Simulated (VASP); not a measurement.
# Pt in VASP: a series of runs, part 2 of 2

VASP 6.6.1.

**3. Relaxation of the atoms, LDA**

INCAR

```
SYSTEM = Pt
PREC     = Accurate       ! precision mode
ENCUT    = 520            ! plane-wave cutoff, eV
EDIFF    = 1E-7           ! SCF threshold, eV
ISMEAR   = 0              ! smearing method
SIGMA    = 0.1            ! smearing width, eV
LREAL    = .False.        ! projectors in reciprocal space
LASPH    = .True.         ! aspherical terms in the spheres
NELM     = 80             ! most SCF steps
ALGO     = Normal         ! electronic algorithm
ISIF     = 2              ! what is computed and relaxed
LWAVE    = .False.        ! write WAVECAR
LCHARG   = .False.        ! write CHGCAR
LDIPOL   = .True.       
IDIPOL   = 3            
DIPOL    = 0.5 0.5 0.500
GGA      = CA             ! functional
IBRION   = 2              ! ionic algorithm
NSW      = 70             ! ionic steps
EDIFFG   = -0.03          ! ionic threshold
```

KPOINTS

```
Automatic mesh
0
Gamma
  10 10 1
  0 0 0
```

POSCAR

```
Pt
1.0
    2.7531447025      0.0000000000      0.0000000000
    0.0000000000      2.7531447025      0.0000000000
    0.0000000000      0.0000000000     17.8935345775
Pt
3
Selective dynamics
Direct
    0.5000000000      0.5000000000      0.3912027537  F F F
    0.0000000000      0.0000000000      0.5000000000  T T T
    0.5000000000      0.5000000000      0.6087972463  T T T
```

Potentials or basis: VASP PAW LDA potentials, release 64 (Pt).

Run with:

```sh
cat potpaw_LDA.64/Pt/POTCAR > POTCAR
mpirun -np 1 vasp_std > vasp.out
```

OUTCAR:

```text
SYSTEM = Pt
   PREC = Accurate
   ENCUT = 520
   EDIFF = 1E-7
   ISMEAR = 0
   LREAL = .False.
   LASPH = .True.
   NELM = 80
   ISIF = 2
   GGA = CA
   IBRION = 2
   NSW = 70
   EDIFFG = -0.03

 ion  position               nearest neighbor table
   1  0.500  0.500  0.391-   2 2.75   2 2.75   2 2.75   2 2.75
   2  0.000  0.000  0.500-   1 2.75   3 2.75   1 2.75   3 2.75   1 2.75   3 2.75   1 2.75   3 2.75

   3  0.500  0.500  0.609-   2 2.75   2 2.75   2 2.75   2 2.75

  LATTYP: Found a simple tetragonal cell.
 ALAT       =     2.7531447025
 C/A-ratio  =     6.4993077048

  Lattice vectors:

 A1 = (   2.7531447025,   0.0000000000,   0.0000000000)
 A2 = (   0.0000000000,   2.7531447025,   0.0000000000)
 A3 = (   0.0000000000,   0.0000000000,  17.8935345775)

Analysis of symmetry for initial positions (statically):
=====================================================================
 Subroutine PRICEL returns:
 Original cell was already a primitive cell.

 Routine SETGRP: Setting up the symmetry group for a
 simple tetragonal supercell.

 Subroutine GETGRP returns: Found 16 space group operations
 (whereof 16 operations were pure point group operations)
 out of a pool of 16 trial point group operations.

The static configuration has the point symmetry D_4h.

Analysis of symmetry for dynamics (positions and initial velocities):
=====================================================================
 Subroutine PRICEL returns:
 Original cell was already a primitive cell.

 Routine SETGRP: Setting up the symmetry group for a
 simple tetragonal supercell.

 Subroutine GETGRP returns: Found 16 space group operations
 (whereof 16 operations were pure point group operations)
 out of a pool of 16 trial point group operations.

The dynamic configuration has the point symmetry D_4h.

Analysis of constrained symmetry for selective dynamics:
=====================================================================
 Subroutine PRICEL returns:
 Original cell was already a primitive cell.

 Routine SETGRP: Setting up the symmetry group for a
 simple tetragonal supercell.

 Subroutine GETGRP returns: Found  8 space group operations
 (whereof  8 operations were pure point group operations)
 out of a pool of 16 trial point group operations.

The constrained configuration has the point symmetry C_4v.

 Subroutine INISYM returns: Found  8 space group operations
 (whereof  8 operations are pure point group operations),
 and found     1 'primitive' translations

----------------------------------------------------------------------------------------

                                     Primitive cell

  volume of cell :     135.6295

  direct lattice vectors                    reciprocal lattice vectors
     2.753144703  0.000000000  0.000000000     0.363221010  0.000000000  0.000000000
[... 70 lines left out ...]
   dimension x,y,z NGXF=    40 NGYF=   40 NGZF=  280
   ions per type =               3
   NGX,Y,Z   is equivalent  to a cutoff of  12.08, 12.08, 13.01 a.u.
   NGXF,Y,Z  is equivalent  to a cutoff of  24.15, 24.15, 26.01 a.u.
 SYSTEM =  Pt
   PREC   = accura    normal or accurate (medium, high low for compatibility)
   ISTART =      0    job   : 0-new  1-cont  2-samecut
   ICHARG =      2    charge: 1-file 2-atom 10-const
   ISPIN  =      1    spin polarized calculation?
   LNONCOLLINEAR =      F non collinear calculations
   LSORBIT =      F    spin-orbit coupling
   LASPH  =      T    aspherical Exc in radial PAW
   ENCUT  =  520.0 eV  38.22 Ry    6.18 a.u.   5.12  5.12 33.27*2*pi/ulx,y,z
   NELM   =     80;   NELMIN=  2; NELMDL= -5     # of ELM steps
   EDIFF  = 0.1E-06   stopping-criterion for ELM
   LREAL  =      F    real-space projection
   EDIFFG = -.3E-01   stopping-criterion for IOM
   NSW    =     70    number of steps for IOM
   IBRION =      2    ionic relax: 0-MD 1-quasi-New 2-CG
   NFREE  =      1    steps in history (QN), initial steepest desc. (CG)
   ISIF   =      2    stress and relaxation
   ISYM   =      2    0-nonsym 1-usesym 2-fastsym
   POTIM  = 0.5000    time-step for ionic-motion
   TEBEG  =    0.0;   TEEND  =   0.0 temperature during run
   PSTRESS=    0.0 pullay stress
   NELECT =      30.0000    total number of electrons
   NUPDOWN=      -1.0000    fix difference up-down
   EMIN   =  10.00;   EMAX   =-10.00  energy-range for DOS
   EFERMI =   0.00;   METHOD = LEGACY
   ISMEAR =     0;   SIGMA  =   0.10  broadening in eV -4-tet -1-fermi 0-gaus
   EFERMI_NEDOS =   21; number of points for ismear=-14 and -15
   IALGO  =     38    algorithm
   IMIX   =      4    mixing-type and parameters
     AMIX     =   0.40;   BMIX     =  1.00
     AMIX_MAG =   1.60;   BMIX_MAG =  1.00
  volume/ion in A,a.u.               =      45.21       305.09
  Fermi-wavevector in a.u.,A,eV,Ry     =   0.990065  1.870952 13.336830  0.980229
  Thomas-Fermi vector in A             =   2.121709
   LORBIT       =      0    0 simple, 1 ext, 2 COOP (PROOUT), +10 PAW based schemes
   GGA     = CA    functional components
   LHFCALC =     F    Hartree Fock is set to
   AEXX    =    0.0000 exact exchange contribution
   IVDW    =     0    specifies the selected vdW correction
   LEPSILON=     F    determine dielectric tensor
   LRPA    =     F    only Hartree local field effects (RPA)
 conjugate gradient relaxation of ions
 non-spin polarized calculation
 Gauss-broadening in eV      SIGMA  =   0.10
  energy-cutoff  :      520.00
  volume of cell :      135.63
 maximum number of plane-waves:      3677
   NGX = 11   NGY = 11   NGZ = 67

--------------------------------------- Ionic step        1  -------------------------------------------

 number of electron      30.0000000 magnetization

 Free energy of the ion-electron system (eV)
  ---------------------------------------------------
  ext. energy  EPLUGINS =         0.00000000
  ---------------------------------------------------
  free energy    TOTEN  =       -20.22530809 eV

  energy without entropy =      -20.19814052  energy(sigma->0) =      -20.21172430

------------------------ aborting loop because EDIFF is reached ----------------------------------------

  FORCE on cell =-STRESS in cart. coord.  units (eV):
  Direction    XX          YY          ZZ          XY          YZ          ZX
  --------------------------------------------------------------------------------------
  -------------------------------------------------------------------------------------
  Total       -5.3756835     -5.3756835     -1.6173626      0.0000000      0.0000000     -0.0000000
  in kB      -63.5023887    -63.5023887    -19.1057359      0.0000000      0.0000000     -0.0000000
  external PRESSURE =     -48.7035044 kB  Pullay stress =       0.0000000 kB
[... 240 lines left out ...]
  FREE ENERGIE OF THE ION-ELECTRON SYSTEM (eV)
  ---------------------------------------------------
  free  energy   TOTEN  =       -20.2478308027 eV

  energy  without entropy=      -20.2208901482  energy(sigma->0) =      -20.23436048

 dipolmoment           0.000000      0.000000     -0.000054 electrons x Angstroem

--------------------------------------- Ionic step        8  -------------------------------------------

 number of electron      29.9999999 magnetization

 dipolmoment           0.000000      0.000000      0.000033 electrons x Angstroem

 Free energy of the ion-electron system (eV)
  ---------------------------------------------------
  ext. energy  EPLUGINS =         0.00000000
  ---------------------------------------------------
  free energy    TOTEN  =       -20.24797721 eV

  energy without entropy =      -20.22095551  energy(sigma->0) =      -20.23446636

 E-fermi :  -0.3161     XC(G=0):  -5.5905

 val. band max:       -0.3266447334   @ k =   0.4000   0.4000   0.0000
 cond. band min:      -0.3059204575   @ k =   0.3000   0.3000   0.0000
 fundamental gap:      0.0207242759
 Fermi energy:        -0.3160771171

 k-point     1 :       0.0000    0.0000    0.0000
  band No.  band energies     occupation
      1      -9.7664      2.00000
      2      -7.1352      2.00000
      3      -7.1068      2.00000
      4      -6.8410      2.00000
      5      -5.4056      2.00000
      6      -4.3976      2.00000
[... 451 lines left out ...]
     18       7.2826      0.00000
     19       7.2826      0.00000

------------------------ aborting loop because EDIFF is reached ----------------------------------------

 vacuum level on the upper side and lower side of the slab       (xc-potential included)        -0.022        -0.010

  FORCE on cell =-STRESS in cart. coord.  units (eV):
  Direction    XX          YY          ZZ          XY          YZ          ZX
  --------------------------------------------------------------------------------------
  -------------------------------------------------------------------------------------
  Total       -3.8632313     -3.8632313     -0.0321903      0.0000000      0.0000000      0.0000000
  in kB      -45.6359487    -45.6359487     -0.3802609      0.0000000      0.0000000      0.0000000
  external PRESSURE =     -30.5507194 kB  Pullay stress =       0.0000000 kB
[... 18 lines left out ...]
  FREE ENERGIE OF THE ION-ELECTRON SYSTEM (eV)
  ---------------------------------------------------
  free  energy   TOTEN  =       -20.2479772060 eV

  energy  without entropy=      -20.2209555116  energy(sigma->0) =      -20.23446636

 reached required accuracy - stopping structural energy minimisation

 vacuum level on the upper side and lower side of the slab         5.681         5.712
```

Wall time 4.6 min (1 thread of Intel Xeon 8481C, shared host); peak memory 0.21 GiB.

What came out:

- Free energy: -20.2480 eV
- Energy gained by relaxing: 7.6 meV/atom
- Ionic steps: 8
- Band gap on the k mesh: zero (bands 15 and 16 overlap by 1.33 eV)

The path:
| step | energy change (eV) | largest force on free atoms (eV/Å) | pressure (GPa) |
| --- | --- | --- | --- |
| 1 | 0.0000 | 0.4062 | -4.87 |
| 2 | -0.0066 | 0.2676 | -4.56 |
| 3 | -0.0113 | 0.4274 | -3.91 |
| 4 | -0.0157 | 0.3485 | -3.70 |
| 5 | -0.0224 | 0.0903 | -3.05 |
| 6 | -0.0225 | 0.0495 | -2.95 |
| 7 | -0.0225 | 0.0575 | -2.97 |
| 8 | -0.0227 | 0.0106 | -3.06 |

Final structure:
```
Pt
1.0
     2.75314    0.00000    0.00000
     0.00000    2.75314    0.00000
     0.00000    0.00000   17.89353
Pt
3
Direct
  0.50000 0.50000 0.39120
  0.00000 0.00000 0.49699
  0.50000 0.50000 0.60271
```

Caveat: spin-orbit coupling is left out, which moves the levels of the heavy elements.

**4. Single point, LDA**

This run uses another cell than the first one.

INCAR

```
SYSTEM = Pt
ALGO = Normal ; DIPOL = 0.5 0.5 0.283
EDIFF = 1E-6 ; ENCUT = 400
GGA_COMPAT = .FALSE. ; IDIPOL = 3
ISIF = 2 ; ISMEAR = 0
LASPH = .TRUE. ; LCHARG = .TRUE.
LDIPOL = .TRUE. ; LELF = .TRUE.
LREAL = .FALSE. ; LVACPOTAV = .TRUE.
LVHAR = .TRUE. ; LWAVE = .FALSE.
NBANDS = 22 ; NELM = 120
NELMDL = -8 ; PREC = Accurate
SIGMA = 0.1
```

KPOINTS

```
k-points
0
G
  10 10 1
  0 0 0
```

POSCAR

```
Pt
1.0
    2.7531447025      0.0000000000      0.0000000000
    0.0000000000      2.7531447025      0.0000000000
    0.0000000000      0.0000000000     20.7717313221
Pt
3
Direct
    0.5000000000      0.5000000000      0.1925694078
    0.0000000000      0.0000000000      0.2833832765
    0.5000000000      0.5000000000      0.3741494246
```

Potentials or basis: VASP PAW LDA potentials, release 64 (Pt).

Run with:

```sh
cat potpaw_LDA.64/Pt/POTCAR > POTCAR
mpirun -np 1 vasp_std > vasp.out
```

OUTCAR:

```text
SYSTEM = Pt
   EDIFF = 1E-6
   ENCUT = 400
   ISIF = 2
   ISMEAR = 0
   LASPH = .TRUE.
   LREAL = .FALSE.
   NELM = 120
   NELMDL = -8
   PREC = Accurate

 ion  position               nearest neighbor table
   1  0.500  0.500  0.193-   2 2.71   2 2.71   2 2.71   2 2.71
   2  0.000  0.000  0.283-   3 2.71   3 2.71   3 2.71   3 2.71   1 2.71   1 2.71   1 2.71   1 2.71

   3  0.500  0.500  0.374-   2 2.71   2 2.71   2 2.71   2 2.71

  LATTYP: Found a simple tetragonal cell.
 ALAT       =     2.7531447025
 C/A-ratio  =     7.5447292339

  Lattice vectors:

 A1 = (   2.7531447025,   0.0000000000,   0.0000000000)
 A2 = (   0.0000000000,   2.7531447025,   0.0000000000)
 A3 = (   0.0000000000,   0.0000000000,  20.7717313221)

Analysis of symmetry for initial positions (statically):
=====================================================================
 Subroutine PRICEL returns:
 Original cell was already a primitive cell.

 Routine SETGRP: Setting up the symmetry group for a
 simple tetragonal supercell.

[... 166 lines left out ...]

  energy without entropy =      -20.22108166  energy(sigma->0) =      -20.23447344

 E-fermi :  -1.1031     XC(G=0):  -4.8092

 val. band max:       -1.1201026636   @ k =   0.3000   0.2000   0.0000
 cond. band min:      -1.0882431068   @ k =   0.4000   0.0000   0.0000
 fundamental gap:      0.0318595568
 Fermi energy:        -1.1031496761

 k-point     1 :       0.0000    0.0000    0.0000
  band No.  band energies     occupation
      1     -10.5833      2.00000
      2      -7.9361      2.00000
      3      -7.9202      2.00000
      4      -7.6588      2.00000
      5      -6.2071      2.00000
      6      -5.1820      2.00000
[... 514 lines left out ...]
     21       6.9942      0.00000
     22       7.7718      0.00000

------------------------ aborting loop because EDIFF is reached ----------------------------------------

  FORCE on cell =-STRESS in cart. coord.  units (eV):
  Direction    XX          YY          ZZ          XY          YZ          ZX
  --------------------------------------------------------------------------------------
  -------------------------------------------------------------------------------------
  Total       -3.6721365     -3.6721365      0.1663316      0.0000000      0.0000000     -0.0000000
  in kB      -37.3678941    -37.3678941      1.6926012      0.0000000      0.0000000     -0.0000000
  external PRESSURE =     -24.3477290 kB  Pullay stress =       0.0000000 kB

 VOLUME and BASIS-vectors are now :
 -----------------------------------------------------------------------------
  energy-cutoff  :      400.00
  volume of cell :      157.45
      direct lattice vectors                 reciprocal lattice vectors
     2.753144703  0.000000000  0.000000000     0.363221010  0.000000000  0.000000000
     0.000000000  2.753144703  0.000000000     0.000000000  0.363221010  0.000000000
     0.000000000  0.000000000 20.771731322     0.000000000  0.000000000  0.048142352

 POSITION                                       TOTAL-FORCE (eV/Angst)
 -----------------------------------------------------------------------------------
      1.37657      1.37657      4.00000         0.000000     -0.000000     -0.049999
      0.00000      0.00000      5.88636        -0.000000      0.000000     -0.008248
      1.37657      1.37657      7.77173         0.000000     -0.000000      0.058247
 -----------------------------------------------------------------------------------
    total drift:                                0.000000      0.000000      0.000841

  FREE ENERGIE OF THE ION-ELECTRON SYSTEM (eV)
  ---------------------------------------------------
  free  energy   TOTEN  =       -20.2478652228 eV

  energy  without entropy=      -20.2210816629  energy(sigma->0) =      -20.23447344

 vacuum level on the upper side and lower side of the slab         4.930         4.930
```

OSZICAR:

```text
N       E                     dE             d eps       ncg     rms          rms(c)
DAV:   1     0.168995110958E+03    0.16900E+03   -0.11171E+04   932   0.915E+02
DAV:   2    -0.135740867311E+02   -0.18257E+03   -0.16270E+03  1212   0.210E+02
DAV:   3    -0.214628675068E+02   -0.78888E+01   -0.74651E+01  1062   0.453E+01
[... 14 lines left out ...]
DAV:  18    -0.202478505522E+02    0.89952E-06   -0.24508E-05  1016   0.332E-02    0.345E-02
DAV:  19    -0.202478552713E+02   -0.47191E-05   -0.14056E-05   994   0.225E-02    0.144E-02
DAV:  20    -0.202478604680E+02   -0.51967E-05   -0.18414E-06   728   0.915E-03    0.109E-02
DAV:  21    -0.202478646652E+02   -0.41972E-05   -0.26691E-06   706   0.110E-02    0.295E-03
DAV:  22    -0.202478652228E+02   -0.55764E-06   -0.22444E-07   696   0.327E-03
   1 F= -.20247865E+02 E0= -.20234473E+02  d E =-.267836E-01
```

stdout:

```text
POSCAR found type information on POSCAR Pt
 POSCAR found :  1 types and       3 ions
 scaLAPACK will be used
 LDA part: xc-table for (Slater(with rela. corr.)+CA(PZ))
 , standard interpolation
 POSCAR, INCAR and KPOINTS ok, starting setup
 FFT: planning ... GRIDC
 FFT: planning ... GRID_SOFT
 FFT: planning ... GRID
 WAVECAR not read
 entering main loop
 -----------------------------------------------------------------------------
|                                                                             |
|           W    W    AA    RRRRR   N    N  II  N    N   GGGG   !!!           |
|           W    W   A  A   R    R  NN   N  II  NN   N  G    G  !!!           |
|           W    W  A    A  R    R  N N  N  II  N N  N  G       !!!           |
|           W WW W  AAAAAA  RRRRR   N  N N  II  N  N N  G  GGG   !            |
|           WW  WW  A    A  R   R   N   NN  II  N   NN  G    G                |
|           W    W  A    A  R    R  N    N  II  N    N   GGGG   !!!           |
|                                                                             |
|     Did not find any points to average over, which means that no vacuum     |
|     field-free region was found. Please increase the size of  your cell     |
|     in the dimension of the dipole correction to obtain accurate            |
|     workfunction values.                                                    |
|                                                                             |
 -----------------------------------------------------------------------------
```

Wall time 48 s (1 thread of Intel Xeon 8481C, shared host); peak memory 0.18 GiB.

Results:

```
Free energy            : -20.2479 eV
Largest force          : 0.058 eV/Å
Band gap on the k mesh : zero (bands 15 and 16 overlap by 1.33 eV)
```

Forces on the atoms (eV/Å):
```
Pt   0.000  0.000 -0.050
Pt   0.000  0.000 -0.008
Pt   0.000  0.000  0.058
```

Levels at points of the mesh, in eV from the Fermi level:
```
           k point  band 12  band 13  band 14  band 15  band 16  band 17  band 18  band 19
(0.00, 0.00, 0.00)    -1.43    -1.43    -0.39    -0.33     0.12     0.16     0.16     1.98
(0.50, 0.00, 0.00)    -1.06    -0.46    -0.31     0.06     0.61     1.81     1.83     4.21
(0.50, 0.50, 0.00)    -0.15     0.38     0.91     0.92     3.63     3.63     7.61     7.61
```

Caveat: spin-orbit coupling is left out, which moves the levels of the heavy elements.

**5. Summary**

| task | cell | cutoff (eV) | atoms held fixed (from 0) | gap on the mesh (eV) | largest force (eV/Å) |
| --- | --- | --- | --- | --- | --- |
| single point | a = 2.753, b = 2.753, c = 17.894 Å, 3 atoms, atomic positions A | 520 | - | none | 0.06 |
| relaxation of the atoms | atoms relaxed from a = 2.753, b = 2.753, c = 17.894 Å, 3 atoms, atomic positions B | 520 | [0] | none | - |
| single point | a = 2.753, b = 2.753, c = 20.772 Å, 3 atoms, atomic positions A | 400 | - | none | 0.06 |

Alike in all rows: level LDA; potentials or basis VASP PAW LDA potentials, release 64 (Pt); no spin polarisation; k mesh 10 × 10 × 1; smearing gaussian 0.1 eV.

Caveats: spin-orbit coupling is left out, which moves the levels of the heavy elements.

Total energies depend on the potentials used, so only differences within one code and one set of settings carry meaning.

The gap in the log of VASP goes by the Fermi energy; the results here count the filled bands.